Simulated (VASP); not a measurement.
Li4SiN2, 7 atoms in the cell. Symmetry: I422, No. 97, tetragonal system. Conventional cell: a = 4.565 Å, b = 4.565 Å, c = 6.784 Å, α = 90.00°, β = 90.00°, γ = 90.00°. Li (site symmetry 2) has 4 N at 2.05 to 2.68 Å and 5 Li at 2.32 to 2.37 Å and 2 Si at 2.39 Å within 2.7 Å. Si (site symmetry 422) has 4 N at 2.28 Å and 8 Li at 2.39 Å within 3.0 Å. N (site symmetry 222) has 8 Li at 2.05 to 2.68 Å and 2 Si at 2.28 Å within 2.7 Å. The cell was generated, and may not be a known phase.

| Item | Value |
| --- | --- |
| Program | VASP 6.6.1 |
| Task | single point |
| Functional | PBE |
| Potentials or basis | VASP PAW PBE potentials, release 64 (Li_sv, Si, N) |
| Cutoff | 750 eV |
| k mesh | 4 × 4 × 4 |
| Occupations | gaussian, width 0.2 eV |
| Spin | no spin polarisation |
| Dipole correction | no |
| Further INCAR settings | ALGO = Normal; EDIFF = 1e-06; NBANDS = 22 |

Potentials or basis: VASP PAW PBE potentials, release 64 (Li_sv, Si, N).

Run with:

```sh
$ cat potpaw_PBE.64/Li_sv/POTCAR potpaw_PBE.64/Si/POTCAR potpaw_PBE.64/N/POTCAR > POTCAR
$ mpirun -np 1 vasp_std > vasp.out
```

Hardware: 1 thread of Intel Xeon 8481C, with other jobs on the host.

Problem. Estimate the wall time of this run.

Solution. Wall time 60 s on 1 thread of Intel Xeon 8481C, on a shared host, peak memory 0.26 GiB. Counts: scf iterations 14, k points 13.
